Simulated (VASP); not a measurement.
# GaSe4 (I-43m) in VASP: single point with PBE

Aim: the single point of GaSe4 with PBE.

Everything below comes from runs of VASP 6.6.1. Logs are shortened: lines on timing, memory, paths and dates and some standing lists are left out, and cuts for length are marked.

### 1 The cell of the first run

Symmetry: I-43m, No. 217, cubic system. The conventional cell has a = 6.310 Å, b = 6.310 Å, c = 6.310 Å, α = 90.00°, β = 90.00°, γ = 90.00°. Ga (site symmetry -43m) has 8 Se at 2.48 to 2.99 Å within 3.3 Å. Within 3.3 Å of Se (site symmetry 3m) lie 2 Ga at 2.48 to 2.99 Å and 6 Se at 3.18 Å.

### 2 Single point, PBE

Contents of INCAR:

```
PREC     = Accurate       # precision mode
ENCUT    = 500            # plane-wave cutoff, eV
EDIFF    = 1E-6           # SCF threshold, eV
ISMEAR   = 0              # smearing method
SIGMA    = 0.2            # smearing width, eV
LREAL    = False          # projectors in reciprocal space
LASPH    = True           # aspherical terms in the spheres
NELM     = 120            # most SCF steps
ALGO     = Normal         # electronic algorithm
ISIF     = 2              # what is computed and relaxed
LWAVE    = False          # write WAVECAR
LCHARG   = False          # write CHGCAR
GGA      = PE             # functional
NBANDS   = 26             # bands
GGA_COMPAT= False
```

Contents of KPOINTS:

```
regular mesh
0
Gamma
  4 4 4
```

Contents of POSCAR:

```
GaSe4
1.0
   -3.1552479751      3.1552479751      3.1552479751
    3.1552479751     -3.1552479751      3.1552479751
    3.1552479751      3.1552479751     -3.1552479751
Ga Se
1 4
Direct
    0.0000000000      0.0000000000      0.0000000000
    0.5470154864      0.0000000000      0.0000000000
    0.0000000000      0.5470154864      0.0000000000
    0.0000000000      0.0000000000      0.5470154864
    0.4529845136      0.4529845136      0.4529845136
```

Potentials or basis: VASP PAW PBE potentials, release 64 (Ga_d, Se).

Started as:

```sh
$ cat potpaw_PBE.64/Ga_d/POTCAR potpaw_PBE.64/Se/POTCAR > POTCAR
$ mpirun -np 1 vasp_std > vasp.out
```

OUTCAR:

```text
PREC = Accurate
   ENCUT = 500
   EDIFF = 1E-6
   ISMEAR = 0
   LREAL = False
   LASPH = True
   NELM = 120
   ISIF = 2
   GGA = PE

 ion  position               nearest neighbor table
   1  0.000  0.000  0.000-   2 2.48   3 2.48   4 2.48   5 2.48
   2  0.547  0.000  0.000-   1 2.48
   3  0.000  0.547  0.000-   1 2.48
   4  0.000  0.000  0.547-   1 2.48
   5  0.453  0.453  0.453-   1 2.48

  LATTYP: Found a body centered cubic cell.
 ALAT       =     6.3104959502

  Lattice vectors:

 A1 = (  -3.1552479751,   3.1552479751,   3.1552479751)
 A2 = (   3.1552479751,  -3.1552479751,   3.1552479751)
 A3 = (   3.1552479751,   3.1552479751,  -3.1552479751)

Analysis of symmetry for initial positions (statically):
=====================================================================
 Subroutine PRICEL returns:
 Original cell was already a primitive cell.

 Routine SETGRP: Setting up the symmetry group for a
 body centered cubic supercell.

 Subroutine GETGRP returns: Found 24 space group operations
 (whereof 24 operations were pure point group operations)
 out of a pool of 48 trial point group operations.

The static configuration has the point symmetry T_d .

Analysis of symmetry for dynamics (positions and initial velocities):
=====================================================================
 Subroutine PRICEL returns:
 Original cell was already a primitive cell.

 Routine SETGRP: Setting up the symmetry group for a
 body centered cubic supercell.

 Subroutine GETGRP returns: Found 24 space group operations
 (whereof 24 operations were pure point group operations)
 out of a pool of 48 trial point group operations.

The dynamic configuration has the point symmetry T_d .

 Subroutine INISYM returns: Found 24 space group operations
 (whereof 24 operations are pure point group operations),
 and found     1 'primitive' translations

----------------------------------------------------------------------------------------

                                     Primitive cell

  volume of cell :     125.6494

  direct lattice vectors                    reciprocal lattice vectors
    -3.155247975  3.155247975  3.155247975     0.000000000  0.158466150  0.158466150
     3.155247975 -3.155247975  3.155247975     0.158466150  0.000000000  0.158466150
     3.155247975  3.155247975 -3.155247975     0.158466150  0.158466150  0.000000000

  length of vectors
     5.465049803  5.465049803  5.465049803     0.224104979  0.224104979  0.224104979

  position of ions in fractional coordinates (direct lattice)
     0.000000000  0.000000000  0.000000000
     0.547015486  0.000000000  0.000000000
     0.000000000  0.547015486  0.000000000
     0.000000000  0.000000000  0.547015486
     0.452984514  0.452984514  0.452984514

  ion indices of the primitive-cell ions
   primitive index   ion index
                 1           1
                 2           2
                 3           3
                 4           4
                 5           5

----------------------------------------------------------------------------------------

 KPOINTS: regular mesh

Automatic generation of k-mesh.
 Grid dimensions read from file:
 generate k-points for:    4    4    4

 Generating k-lattice:

  Cartesian coordinates                     Fractional coordinates (reciprocal lattice)
     0.000000000  0.039616538  0.039616538     0.250000000  0.000000000  0.000000000
     0.039616538  0.000000000  0.039616538     0.000000000  0.250000000  0.000000000
     0.039616538  0.039616538  0.000000000     0.000000000  0.000000000  0.250000000

  Length of vectors
     0.056026245  0.056026245  0.056026245

  Shift w.r.t. Gamma in fractional coordinates (k-lattice)
     0.000000000  0.000000000  0.000000000

 Subroutine IBZKPT returns following result:
 ===========================================

 Found      8 irreducible k-points:

 Following reciprocal coordinates:
            Coordinates               Weight
  0.000000  0.000000  0.000000      1.000000
  0.250000  0.000000  0.000000     12.000000
  0.500000  0.000000  0.000000      6.000000
  0.250000  0.250000  0.000000     24.000000
  0.250000  0.250000  0.250000      2.000000
 -0.250000  0.250000  0.250000      6.000000
  0.500000  0.500000  0.250000     12.000000
  0.500000  0.500000  0.500000      1.000000
   k-points           NKPTS =      8   k-points in BZ     NKDIM =      8   number of bands    NBANDS=     26
   number of dos      NEDOS =    301   number of ions     NIONS =      5
   total plane-waves  NPLWV =  64000
   dimension x,y,z NGX =    40 NGY =   40 NGZ =   40
   dimension x,y,z NGXF=    80 NGYF=   80 NGZF=   80
   ions per type =               1   4
   NGX,Y,Z   is equivalent  to a cutoff of  12.17, 12.17, 12.17 a.u.
   NGXF,Y,Z  is equivalent  to a cutoff of  24.34, 24.34, 24.34 a.u.
 SYSTEM =  unknown system
   PREC   = accura    normal or accurate (medium, high low for compatibility)
   ISTART =      0    job   : 0-new  1-cont  2-samecut
   ICHARG =      2    charge: 1-file 2-atom 10-const
   ISPIN  =      1    spin polarized calculation?
   LNONCOLLINEAR =      F non collinear calculations
   LSORBIT =      F    spin-orbit coupling
   LASPH  =      T    aspherical Exc in radial PAW
   ENCUT  =  500.0 eV  36.75 Ry    6.06 a.u.   9.96  9.96  9.96*2*pi/ulx,y,z
   NELM   =    120;   NELMIN=  2; NELMDL= -5     # of ELM steps
   EDIFF  = 0.1E-05   stopping-criterion for ELM
   LREAL  =      F    real-space projection
   EDIFFG = 0.1E-04   stopping-criterion for IOM
   NSW    =      0    number of steps for IOM
   IBRION =     -1    ionic relax: 0-MD 1-quasi-New 2-CG
   NFREE  =      0    steps in history (QN), initial steepest desc. (CG)
   ISIF   =      2    stress and relaxation
   ISYM   =      2    0-nonsym 1-usesym 2-fastsym
   POTIM  = 0.5000    time-step for ionic-motion
   TEBEG  =    0.0;   TEEND  =   0.0 temperature during run
   PSTRESS=    0.0 pullay stress
   NELECT =      37.0000    total number of electrons
   NUPDOWN=      -1.0000    fix difference up-down
   EMIN   =  10.00;   EMAX   =-10.00  energy-range for DOS
   EFERMI =   0.00;   METHOD = LEGACY
   ISMEAR =     0;   SIGMA  =   0.20  broadening in eV -4-tet -1-fermi 0-gaus
   EFERMI_NEDOS =   21; number of points for ismear=-14 and -15
   IALGO  =     38    algorithm
   IMIX   =      4    mixing-type and parameters
     AMIX     =   0.40;   BMIX     =  1.00
     AMIX_MAG =   1.60;   BMIX_MAG =  1.00
  volume/ion in A,a.u.               =      25.13       169.58
  Fermi-wavevector in a.u.,A,eV,Ry     =   1.089152  2.058199 16.139946  1.186253
  Thomas-Fermi vector in A             =   2.225349
   LORBIT       =      0    0 simple, 1 ext, 2 COOP (PROOUT), +10 PAW based schemes
   GGA     = PE    functional components
   LHFCALC =     F    Hartree Fock is set to
   AEXX    =    0.0000 exact exchange contribution
   IVDW    =     0    specifies the selected vdW correction
   LEPSILON=     F    determine dielectric tensor
   LRPA    =     F    only Hartree local field effects (RPA)
 non-spin polarized calculation
 Gauss-broadening in eV      SIGMA  =   0.20
  energy-cutoff  :      500.00
  volume of cell :      125.65
 maximum number of plane-waves:      3252
   NGX = 19   NGY = 19   NGZ = 19

 number of electron      37.0000001 magnetization

 Free energy of the ion-electron system (eV)
  ---------------------------------------------------
  ext. energy  EPLUGINS =         0.00000000
  ---------------------------------------------------
  free energy    TOTEN  =       -15.64127246 eV

  energy without entropy =      -15.53562632  energy(sigma->0) =      -15.58844939

 E-fermi :   2.8672     XC(G=0):  -9.3146

 val. band max:        2.8034777882   @ k =   0.5000   0.5000   0.2500
 cond. band min:       2.8961839745   @ k =   0.2500   0.2500   0.0000
 fundamental gap:      0.0927061862
 Fermi energy:         2.8671554437

 k-point     1 :       0.0000    0.0000    0.0000
  band No.  band energies     occupation
      1     -11.9245      2.00000
      2     -11.9245      2.00000
      3     -11.9245      2.00000
      4     -11.7693      2.00000
      5     -11.7693      2.00000
      6     -11.4968      2.00000
[... 18 lines left out ...]
     25       8.7617      0.00000
     26      10.7461      0.00000

 k-point     2 :       0.2500    0.0000    0.0000
  band No.  band energies     occupation
      1     -11.9269      2.00000
      2     -11.9215      2.00000
      3     -11.9053      2.00000
      4     -11.7702      2.00000
      5     -11.7700      2.00000
      6     -11.1771      2.00000
[... 18 lines left out ...]
     25       9.2595      0.00000
     26       9.6926      0.00000

 k-point     3 :       0.5000    0.0000    0.0000
  band No.  band energies     occupation
      1     -11.9294      2.00000
      2     -11.9208      2.00000
      3     -11.8804      2.00000
      4     -11.7710      2.00000
      5     -11.7707      2.00000
      6     -10.4496      2.00000
[... 18 lines left out ...]
     25       9.6339      0.00000
     26      10.6250      0.00000

 k-point     4 :       0.2500    0.2500    0.0000
  band No.  band energies     occupation
      1     -11.9268      2.00000
      2     -11.9089      2.00000
      3     -11.8927      2.00000
      4     -11.7709      2.00000
      5     -11.7708      2.00000
      6     -10.6088      2.00000
[... 18 lines left out ...]
     25       9.3022      0.00000
     26      10.1680      0.00000

 k-point     5 :       0.2500    0.2500    0.2500
  band No.  band energies     occupation
      1     -11.9106      2.00000
      2     -11.9106      2.00000
      3     -11.9106      2.00000
      4     -11.7707      2.00000
      5     -11.7707      2.00000
      6     -10.1993      2.00000
[... 18 lines left out ...]
     25       8.7218      0.00000
     26      11.3084      0.00000

 k-point     6 :      -0.2500    0.2500    0.2500
  band No.  band energies     occupation
      1     -11.9073      2.00000
      2     -11.9073      2.00000
      3     -11.9051      2.00000
      4     -11.7712      2.00000
      5     -11.7710      2.00000
      6     -10.9010      2.00000
[... 18 lines left out ...]
     25       8.6713      0.00000
     26       9.6393      0.00000

 k-point     7 :       0.5000    0.5000    0.2500
  band No.  band energies     occupation
      1     -11.9072      2.00000
      2     -11.8986      2.00000
      3     -11.8803      2.00000
      4     -11.7721      2.00000
      5     -11.7719      2.00000
      6     -10.2670      2.00000
[... 18 lines left out ...]
     25       9.0282      0.00000
     26      10.8066      0.00000

 k-point     8 :       0.5000    0.5000    0.5000
  band No.  band energies     occupation
      1     -11.8802      2.00000
      2     -11.8802      2.00000
      3     -11.8802      2.00000
      4     -11.7731      2.00000
      5     -11.7731      2.00000
      6     -10.0240      2.00000
[... 18 lines left out ...]
     25       6.8518      0.00000
     26      11.2310      0.00000

------------------------ aborting loop because EDIFF is reached ----------------------------------------

  FORCE on cell =-STRESS in cart. coord.  units (eV):
  Direction    XX          YY          ZZ          XY          YZ          ZX
  --------------------------------------------------------------------------------------
  -------------------------------------------------------------------------------------
  Total       -0.3111040     -0.3111040     -0.3111040      0.0000000     -0.0000000      0.0000000
  in kB       -3.9669407     -3.9669407     -3.9669407      0.0000000     -0.0000000      0.0000000
  external PRESSURE =      -3.9669407 kB  Pullay stress =       0.0000000 kB

 VOLUME and BASIS-vectors are now :
 -----------------------------------------------------------------------------
  energy-cutoff  :      500.00
  volume of cell :      125.65
      direct lattice vectors                 reciprocal lattice vectors
    -3.155247975  3.155247975  3.155247975     0.000000000  0.158466150  0.158466150
     3.155247975 -3.155247975  3.155247975     0.158466150  0.000000000  0.158466150
     3.155247975  3.155247975 -3.155247975     0.158466150  0.158466150  0.000000000

 POSITION                                       TOTAL-FORCE (eV/Angst)
 -----------------------------------------------------------------------------------
      0.00000      0.00000      0.00000         0.000000      0.000000      0.000000
     -1.72597      1.72597      1.72597         0.005312     -0.005312     -0.005312
      1.72597     -1.72597      1.72597        -0.005312      0.005312     -0.005312
      1.72597      1.72597     -1.72597        -0.005312     -0.005312      0.005312
      1.42928      1.42928      1.42928         0.005312      0.005312      0.005312
 -----------------------------------------------------------------------------------
    total drift:                                0.000001      0.000001      0.000001

  FREE ENERGIE OF THE ION-ELECTRON SYSTEM (eV)
  ---------------------------------------------------
  free  energy   TOTEN  =       -15.6412724577 eV

  energy  without entropy=      -15.5356263198  energy(sigma->0) =      -15.58844939
```

Wall time 35 s (1 thread of Intel Xeon (Emerald Rapids), shared host); peak memory 0.24 GiB.

Results:

```yaml
Free_energy: -15.6413 eV
Pressure: -0.4 GPa
Largest_force: 0.009 eV/Å
Band_gap_on_the_k_mesh: zero (an odd number of electrons rules out a gap without spin polarisation)
```

Forces on the atoms (eV/Å):
```
Ga   0.000  0.000  0.000
Se   0.005 -0.005 -0.005
Se  -0.005  0.005 -0.005
Se  -0.005 -0.005  0.005
Se   0.005  0.005  0.005
```

Caveat: an odd number of electrons without spin polarisation forces a metal; a magnetic or distorted state may lie lower.

The gap in the log of VASP goes by the Fermi energy; the results here count the filled bands.